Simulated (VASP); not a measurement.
# Al2O (I4/mmm) in VASP: further runs

Runs on Al2O. Level: PBE. Tasks: single point.

All numbers are computed with VASP 6.6.1; they aren't measurements. Logs are shortened: lines on timing, memory, paths and dates and some standing lists are left out, and cuts for length are marked.

**1. The cell of the first run**

Symmetry: I4/mmm, No. 139, tetragonal system. The conventional cell has a = 3.998 Å, b = 3.998 Å, c = 5.691 Å, α = 90.00°, β = 90.00°, γ = 90.00°. Within 3.2 Å of Al (site symmetry -4m2) lie 4 O at 2.45 Å and 6 Al at 2.83 to 2.85 Å. Within 3.2 Å of O (site symmetry 4/mmm) lie 8 Al at 2.45 Å.

**2. Single point, PBE**

Input file INCAR:

```
ALGO     = Normal         # electronic algorithm
EDIFF    = 1E-6           # SCF threshold, eV
ENCUT    = 600            # plane-wave cutoff, eV
GGA      = PE             # functional
GGA_COMPAT= False        
ISIF     = 2              # what is computed and relaxed
ISMEAR   = -1             # smearing method
LASPH    = True           # aspherical terms in the spheres
LCHARG   = True           # write CHGCAR
LELF     = True           # ELF
LREAL    = False          # projectors in reciprocal space
LVHAR    = True         
LWAVE    = False          # write WAVECAR
NBANDS   = 13             # bands
NELM     = 120            # most SCF steps
PREC     = Accurate       # precision mode
SIGMA    = 0.05           # smearing width, eV
```

Input file KPOINTS:

```
k-points
0
Gamma
  11 11 11
```

Input file POSCAR:

```
Al2O
1.0
    0.0000000000      2.8267386000      2.8457100000
    2.8267386000      0.0000000000      2.8457100000
    2.8267386000      2.8267386000      0.0000000000
Al O
2 1
Direct
    0.2500000000      0.2500000000      0.2500000000
    0.7500000000      0.7500000000      0.7500000000
    0.0000000000      0.0000000000      0.0000000000
```

Potentials or basis: VASP PAW PBE potentials, release 64 (Al, O).

Launch:

```sh
$ cat potpaw_PBE.64/Al/POTCAR potpaw_PBE.64/O/POTCAR > POTCAR
$ mpirun -np 1 vasp_std > vasp.out
```

OUTCAR:

```text
EDIFF = 1E-6
   ENCUT = 600
   GGA = PE
   ISIF = 2
   ISMEAR = -1
   LASPH = True
   LREAL = False
   NELM = 120
   PREC = Accurate

 ion  position               nearest neighbor table
   1  0.250  0.250  0.250-   3 2.45   3 2.45   3 2.45   3 2.45   2 2.83   2 2.83   2 2.83   2 2.83
                             2 2.85   2 2.85
   2  0.750  0.750  0.750-   3 2.45   3 2.45   3 2.45   3 2.45   1 2.83   1 2.83   1 2.83   1 2.83
                             1 2.85   1 2.85
   3  0.000  0.000  0.000-   2 2.45   2 2.45   2 2.45   1 2.45   1 2.45   1 2.45   2 2.45   1 2.45

  LATTYP: Found a body centered tetragonal cell.
 ALAT       =     3.9976120654
 C/A-ratio  =     1.4237049286

  Lattice vectors:

 A1 = (  -2.8267386000,   0.0000000000,   2.8457100000)
 A2 = (   2.8267386000,   0.0000000000,   2.8457100000)
 A3 = (   0.0000000000,   2.8267386000,  -2.8457100000)

Analysis of symmetry for initial positions (statically):
=====================================================================
 Subroutine PRICEL returns:
 Original cell was already a primitive cell.

 Routine SETGRP: Setting up the symmetry group for a
 body centered tetragonal supercell.

 Subroutine GETGRP returns: Found 16 space group operations
 (whereof 16 operations were pure point group operations)
 out of a pool of 16 trial point group operations.

The static configuration has the point symmetry D_4h.

Analysis of symmetry for dynamics (positions and initial velocities):
=====================================================================
 Subroutine PRICEL returns:
 Original cell was already a primitive cell.

 Routine SETGRP: Setting up the symmetry group for a
 body centered tetragonal supercell.

 Subroutine GETGRP returns: Found 16 space group operations
 (whereof 16 operations were pure point group operations)
 out of a pool of 16 trial point group operations.

The dynamic configuration has the point symmetry D_4h.

 Subroutine INISYM returns: Found 16 space group operations
 (whereof 16 operations are pure point group operations),
 and found     1 'primitive' translations

----------------------------------------------------------------------------------------

                                     Primitive cell

  volume of cell :      45.4770

  direct lattice vectors                    reciprocal lattice vectors
     0.000000000  2.826738600  2.845710000    -0.176882291  0.176882291  0.175703076
     2.826738600  0.000000000  2.845710000     0.176882291 -0.176882291  0.175703076
     2.826738600  2.826738600  0.000000000     0.176882291  0.176882291 -0.175703076

  length of vectors
     4.011049304  4.011049304  3.997612065     0.305689811  0.305689811  0.305689811

  position of ions in fractional coordinates (direct lattice)
     0.250000000  0.250000000  0.250000000
     0.750000000  0.750000000  0.750000000
     0.000000000  0.000000000  0.000000000

  ion indices of the primitive-cell ions
   primitive index   ion index
                 1           1
                 2           2
                 3           3

----------------------------------------------------------------------------------------

 KPOINTS: k-points

Automatic generation of k-mesh.
 Grid dimensions read from file:
 generate k-points for:   11   11   11

 Generating k-lattice:

  Cartesian coordinates                     Fractional coordinates (reciprocal lattice)
    -0.016080208  0.016080208  0.015973007     0.090909091  0.000000000  0.000000000
     0.016080208 -0.016080208  0.015973007     0.000000000  0.090909091  0.000000000
     0.016080208  0.016080208 -0.015973007    -0.000000000 -0.000000000  0.090909091

  Length of vectors
     0.027789983  0.027789983  0.027789983

  Shift w.r.t. Gamma in fractional coordinates (k-lattice)
     0.000000000  0.000000000  0.000000000

 Subroutine IBZKPT returns following result:
 ===========================================

 Found    126 irreducible k-points:

 Following reciprocal coordinates:
            Coordinates               Weight
  0.000000  0.000000  0.000000      1.000000
  0.090909  0.000000  0.000000      8.000000
  0.181818  0.000000  0.000000      8.000000
  0.272727  0.000000  0.000000      8.000000
  0.363636  0.000000  0.000000      8.000000
  0.454545  0.000000  0.000000      8.000000
[... 16 lines left out ...]
 -0.272727  0.181818  0.000000      8.000000
 -0.181818  0.181818  0.000000      4.000000
 [... further k-points ...]
   k-points           NKPTS =    126   k-points in BZ     NKDIM =    126   number of bands    NBANDS=     13
   number of dos      NEDOS =    301   number of ions     NIONS =      3
   total plane-waves  NPLWV =  32768
   dimension x,y,z NGX =    32 NGY =   32 NGZ =   32
   dimension x,y,z NGXF=    64 NGYF=   64 NGZF=   64
   ions per type =               2   1
   NGX,Y,Z   is equivalent  to a cutoff of  13.26, 13.26, 13.31 a.u.
   NGXF,Y,Z  is equivalent  to a cutoff of  26.53, 26.53, 26.62 a.u.
 SYSTEM =  unknown system
   PREC   = accura    normal or accurate (medium, high low for compatibility)
   ISTART =      0    job   : 0-new  1-cont  2-samecut
   ICHARG =      2    charge: 1-file 2-atom 10-const
   ISPIN  =      1    spin polarized calculation?
   LNONCOLLINEAR =      F non collinear calculations
   LSORBIT =      F    spin-orbit coupling
   LASPH  =      T    aspherical Exc in radial PAW
   ENCUT  =  600.0 eV  44.10 Ry    6.64 a.u.   8.01  8.01  7.98*2*pi/ulx,y,z
   NELM   =    120;   NELMIN=  2; NELMDL= -5     # of ELM steps
   EDIFF  = 0.1E-05   stopping-criterion for ELM
   LREAL  =      F    real-space projection
   EDIFFG = 0.1E-04   stopping-criterion for IOM
   NSW    =      0    number of steps for IOM
   IBRION =     -1    ionic relax: 0-MD 1-quasi-New 2-CG
   NFREE  =      0    steps in history (QN), initial steepest desc. (CG)
   ISIF   =      2    stress and relaxation
   ISYM   =      2    0-nonsym 1-usesym 2-fastsym
   POTIM  = 0.5000    time-step for ionic-motion
   TEBEG  =    0.0;   TEEND  =   0.0 temperature during run
   PSTRESS=    0.0 pullay stress
   NELECT =      12.0000    total number of electrons
   NUPDOWN=      -1.0000    fix difference up-down
   EMIN   =  10.00;   EMAX   =-10.00  energy-range for DOS
   EFERMI =   0.00;   METHOD = LEGACY
   ISMEAR =    -1;   SIGMA  =   0.05  broadening in eV -4-tet -1-fermi 0-gaus
   EFERMI_NEDOS =   21; number of points for ismear=-14 and -15
   IALGO  =     38    algorithm
   IMIX   =      4    mixing-type and parameters
     AMIX     =   0.40;   BMIX     =  1.00
     AMIX_MAG =   1.60;   BMIX_MAG =  1.00
  volume/ion in A,a.u.               =      15.16       102.30
  Fermi-wavevector in a.u.,A,eV,Ry     =   1.050037  1.984282 15.001480  1.102578
  Thomas-Fermi vector in A             =   2.185024
   LORBIT       =      0    0 simple, 1 ext, 2 COOP (PROOUT), +10 PAW based schemes
   GGA     = PE    functional components
   LHFCALC =     F    Hartree Fock is set to
   AEXX    =    0.0000 exact exchange contribution
   IVDW    =     0    specifies the selected vdW correction
   LEPSILON=     F    determine dielectric tensor
   LRPA    =     F    only Hartree local field effects (RPA)
 non-spin polarized calculation
  energy-cutoff  :      600.00
  volume of cell :       45.48
 maximum number of plane-waves:      1540
   NGX = 17   NGY = 17   NGZ = 15

 number of electron      12.0000003 magnetization

 Free energy of the ion-electron system (eV)
  ---------------------------------------------------
  ext. energy  EPLUGINS =         0.00000000
  ---------------------------------------------------
  free energy    TOTEN  =       -12.18371073 eV

  energy without entropy =      -12.16149990  energy(sigma->0) =      -12.17260531

 E-fermi :   6.4610     XC(G=0):  -9.9826

 val. band max:        6.4604808529   @ k =  -0.2727   0.4545   0.2727
 cond. band min:       6.4673391452   @ k =   0.2727   0.0000   0.0000
 fundamental gap:      0.0068582923
 Fermi energy:         6.4609564940

 k-point     1 :       0.0000    0.0000    0.0000
  band No.  band energies     occupation
      1     -12.5874      2.00000
      2      -0.5787      2.00000
      3       1.9585      2.00000
      4       1.9693      2.00000
      5       1.9693      2.00000
      6       8.0880      0.00000
      7       8.0880      0.00000
      8       8.1603      0.00000
      9      11.0271      0.00000
     10      12.8128      0.00000
     11      12.9765      0.00000
     12      12.9765      0.00000
     13      13.1815      0.00000

 k-point     2 :       0.0909    0.0000    0.0000
  band No.  band energies     occupation
      1     -12.5679      2.00000
      2      -0.6956      2.00000
      3       1.9301      2.00000
      4       1.9387      2.00000
      5       2.0873      2.00000
      6       7.6373      0.00000
      7       8.1676      0.00000
      8       8.2143      0.00000
      9      11.5477      0.00000
     10      11.9887      0.00000
     11      12.0808      0.00000
     12      12.8320      0.00000
     13      14.2413      0.00000

 k-point     3 :       0.1818    0.0000    0.0000
  band No.  band energies     occupation
      1     -12.5152      2.00000
      2      -0.9608      2.00000
      3       1.8488      2.00000
      4       1.8605      2.00000
      5       2.3259      2.00000
      6       6.9073      0.00027
      7       8.3390      0.00000
      8       8.3688      0.00000
      9      11.2971      0.00000
     10      11.3644      0.00000
     11      11.6676      0.00000
     12      13.5623      0.00000
     13      15.4305      0.00000
[... 305 lines left out ...]
 k-point    23 :      -0.2727    0.1818    0.0000
  band No.  band energies     occupation
      1     -12.3608      2.00000
      2      -1.2574      2.00000
      3       0.6020      2.00000
      4       1.6830      2.00000
      5       3.5852      2.00000
      6       6.2827      1.94497
      7       7.0159      0.00003
      8       9.0642      0.00000
      9      10.0166      0.00000
     10      11.0621      0.00000
     11      13.2475      0.00000
     12      15.1780      0.00000
     13      16.3931      0.00000

 k-point    24 :      -0.1818    0.1818    0.0000
  band No.  band energies     occupation
      1     -12.4212      2.00000
      2      -1.1938      2.00000
      3       1.0160      2.00000
      4       1.8089      2.00000
      5       3.1854      2.00000
      6       6.3651      1.74351
      7       7.4710      0.00000
      8       9.1638      0.00000
      9       9.6663      0.00000
     10      11.4203      0.00000
     11      13.1666      0.00000
     12      14.4285      0.00000
     13      16.1478      0.00000

 [... further k-points ...]

------------------------ aborting loop because EDIFF is reached ----------------------------------------

  FORCE on cell =-STRESS in cart. coord.  units (eV):
  Direction    XX          YY          ZZ          XY          YZ          ZX
  --------------------------------------------------------------------------------------
  -------------------------------------------------------------------------------------
  Total        0.1249187      0.1249187      0.3358342      0.0000000      0.0000000     -0.0000000
  in kB        4.4009465      4.4009465     11.8316029      0.0000000      0.0000000     -0.0000000
  external PRESSURE =       6.8778320 kB  Pullay stress =       0.0000000 kB

 VOLUME and BASIS-vectors are now :
 -----------------------------------------------------------------------------
  energy-cutoff  :      600.00
  volume of cell :       45.48
      direct lattice vectors                 reciprocal lattice vectors
     0.000000000  2.826738600  2.845710000    -0.176882291  0.176882291  0.175703076
     2.826738600  0.000000000  2.845710000     0.176882291 -0.176882291  0.175703076
     2.826738600  2.826738600  0.000000000     0.176882291  0.176882291 -0.175703076

 POSITION                                       TOTAL-FORCE (eV/Angst)
 -----------------------------------------------------------------------------------
      1.41337      1.41337      1.42285        -0.000000     -0.000000     -0.000000
      4.24011      4.24011      4.26856         0.000000      0.000000      0.000000
      0.00000      0.00000      0.00000         0.000000     -0.000000      0.000000
 -----------------------------------------------------------------------------------
    total drift:                                0.000000     -0.000000      0.000000

  FREE ENERGIE OF THE ION-ELECTRON SYSTEM (eV)
  ---------------------------------------------------
  free  energy   TOTEN  =       -12.1837107307 eV

  energy  without entropy=      -12.1614998982  energy(sigma->0) =      -12.17260531
```

Wall time 65 s (1 thread of Intel Xeon (Emerald Rapids), shared host); peak memory 0.23 GiB.

What came out:

* Free energy: -12.1837 eV
* Pressure: 0.7 GPa
* Band gap on the k mesh: zero (bands 6 and 7 overlap by 1.78 eV)

Levels at points of the mesh, in eV from the Fermi level:
```
           k point  band 2  band 3  band 4  band 5  band 6  band 7  band 8  band 9  band 10  band 11
(0.00, 0.00, 0.00)   -7.04   -4.50   -4.49   -4.49    1.63    1.63    1.70    4.57     6.35     6.52
```

**3. Single point, PBE**

This run uses another cell than the first one, of 15.67 Å³/atom.

Input file INCAR:

```
  ALGO = Normal
  EDIFF = 1E-6
  ENCUT = 600
  GGA = PE
  GGA_COMPAT = False
  ISIF = 2
  ISMEAR = -1
  LASPH = True
  LCHARG = False
  LREAL = False
  LWAVE = False
  NBANDS = 13
  NELM = 120
  PREC = Accurate
  SIGMA = 0.05
```

KPOINTS is that of step 2.

Input file POSCAR:

```
Al2O
1.0
    0.0000000000      2.8741671000      2.8457100000
    2.8741671000      0.0000000000      2.8457100000
    2.8741671000      2.8741671000      0.0000000000
Al O
2 1
Direct
    0.2500000000      0.2500000000      0.2500000000
    0.7500000000      0.7500000000      0.7500000000
    0.0000000000      0.0000000000      0.0000000000
```

Potentials or basis: VASP PAW PBE potentials, release 64 (Al, O).

Launch:

```sh
$ cat potpaw_PBE.64/Al/POTCAR potpaw_PBE.64/O/POTCAR > POTCAR
$ mpirun -np 1 vasp_std > vasp.out
```

OUTCAR:

```text
EDIFF = 1E-6
   ENCUT = 600
   GGA = PE
   ISIF = 2
   ISMEAR = -1
   LASPH = True
   LREAL = False
   NELM = 120
   PREC = Accurate

 ion  position               nearest neighbor table
   1  0.250  0.250  0.250-   3 2.48   3 2.48   3 2.48   3 2.48   2 2.85   2 2.85   2 2.87   2 2.87
                             2 2.87   2 2.87
   2  0.750  0.750  0.750-   3 2.48   3 2.48   3 2.48   3 2.48   1 2.85   1 2.85   1 2.87   1 2.87
                             1 2.87   1 2.87
   3  0.000  0.000  0.000-   2 2.48   2 2.48   2 2.48   1 2.48   1 2.48   1 2.48   2 2.48   1 2.48

  LATTYP: Found a body centered tetragonal cell.
[... 581 lines left out ...]
  --------------------------------------------------------------------------------------
  -------------------------------------------------------------------------------------
  Total       -0.2271456     -0.2271456     -0.5342529      0.0000000      0.0000000     -0.0000000
  in kB       -7.7405216     -7.7405216    -18.2059278      0.0000000      0.0000000     -0.0000000
  external PRESSURE =     -11.2289903 kB  Pullay stress =       0.0000000 kB

 VOLUME and BASIS-vectors are now :
 -----------------------------------------------------------------------------
  energy-cutoff  :      600.00
  volume of cell :       47.02
      direct lattice vectors                 reciprocal lattice vectors
     0.000000000  2.874167100  2.845710000    -0.173963441  0.173963441  0.175703076
     2.874167100  0.000000000  2.845710000     0.173963441 -0.173963441  0.175703076
     2.874167100  2.874167100  0.000000000     0.173963441  0.173963441 -0.175703076

 POSITION                                       TOTAL-FORCE (eV/Angst)
 -----------------------------------------------------------------------------------
      1.43708      1.43708      1.42285        -0.000000     -0.000000     -0.000000
      4.31125      4.31125      4.26856         0.000000      0.000000      0.000000
      0.00000      0.00000      0.00000         0.000000      0.000000      0.000000
 -----------------------------------------------------------------------------------
    total drift:                                0.000000     -0.000000      0.000000

  FREE ENERGIE OF THE ION-ELECTRON SYSTEM (eV)
  ---------------------------------------------------
  free  energy   TOTEN  =       -12.1833524761 eV

  energy  without entropy=      -12.1595405674  energy(sigma->0) =      -12.17144652
```

OSZICAR:

```text
N       E                     dE             d eps       ncg     rms          rms(c)
DAV:   1     0.239766426671E+02    0.23977E+02   -0.51867E+03  3276   0.866E+02
DAV:   2    -0.116421040189E+02   -0.35619E+02   -0.32464E+02  4155   0.125E+02
DAV:   3    -0.139579721583E+02   -0.23159E+01   -0.22942E+01  4201   0.312E+01
DAV:   4    -0.139734181833E+02   -0.15446E-01   -0.15444E-01  3846   0.295E+00
DAV:   5    -0.139736579092E+02   -0.23973E-03   -0.23972E-03  4301   0.395E-01    0.820E+00
DAV:   6    -0.129865210183E+02    0.98714E+00   -0.21596E+01  3786   0.272E+01    0.774E+00
DAV:   7    -0.122274826705E+02    0.75904E+00   -0.51421E+00  4049   0.118E+01    0.120E+00
DAV:   8    -0.121950659088E+02    0.32417E-01   -0.47901E-01  3901   0.390E+00    0.859E-01
DAV:   9    -0.121834248656E+02    0.11641E-01   -0.51905E-02  3996   0.129E+00    0.185E-01
DAV:  10    -0.121835888076E+02   -0.16394E-03   -0.64366E-03  3901   0.472E-01    0.122E-01
DAV:  11    -0.121833546927E+02    0.23411E-03   -0.15020E-03  4116   0.197E-01    0.243E-02
DAV:  12    -0.121833629242E+02   -0.82315E-05   -0.13251E-04  4109   0.653E-02    0.222E-02
DAV:  13    -0.121833524478E+02    0.10476E-04   -0.37424E-05  4310   0.300E-02    0.534E-03
DAV:  14    -0.121833524761E+02   -0.28220E-07   -0.29493E-06  3445   0.123E-02
   1 F= -.12183352E+02 E0= -.12171447E+02  d E =-.238119E-01
```

It took 52 s on 1 thread of Intel Xeon (Emerald Rapids), shared host; peak memory 0.23 GiB.

What came out:

```yaml
Free_energy: -12.1834 eV
Pressure: -1.1 GPa
Band_gap_on_the_k_mesh: zero (bands 6 and 7 overlap by 1.74 eV)
```

Stress tensor (GPa, compression positive):
```
-0.77  0.00  0.00
 0.00 -0.77  0.00
 0.00  0.00 -1.82
```
